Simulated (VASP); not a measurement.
# Cl2: single point with PBEsol

Cl2, in a box:

```
CELL_PARAMETERS angstrom
12.00000 0.00000 0.00000
0.00000 12.20000 0.00000
0.00000 0.00000 12.40000
ATOMIC_POSITIONS crystal
Cl 0.50000 0.50000 0.41981
Cl 0.50000 0.50000 0.58019
```

```json
{
 "Program": "VASP 6.6.1",
 "Task": "single point",
 "Functional": "PBEsol",
 "Potentials or basis": "VASP PAW PBE potentials, release 64 (Cl)",
 "Cutoff": "400 eV",
 "k mesh": "1 × 1 × 1",
 "Occupations": "gaussian, width 0.01 eV",
 "Spin": "no spin polarisation",
 "Dipole correction": "no",
 "Further INCAR settings": "ALGO = Normal; EDIFF = 1e-06; NBANDS = 14; NELMDL = -8"
}
```

| Property | Result |
| --- | --- |
| Largest force | 0.168 eV/Å |
| Gap between the frontier levels | 3.06 eV |

Forces on the atoms (eV/Å):
```
Cl   0.000  0.000  0.168
Cl   0.000  0.000 -0.168
```

Levels at points of the mesh, in eV from the valence-band top:
| k point | band 4 | band 5 | band 6 | band 7 | band 8 | band 9 | band 10 | band 11 |
| --- | --- | --- | --- | --- | --- | --- | --- | --- |
| (0.00, 0.00, 0.00) | -2.72 | -2.71 | 0.00 | 0.00 | 3.06 | 6.78 | 7.73 | 7.84 |

Wall time 120 s on 1 thread of Intel(R) Xeon(R) Processor (Emerald Rapids) (shared host), peak memory 0.8 GiB.

Caveat: the PAW data sets were made with another functional, which shifts forces and pressure a little.
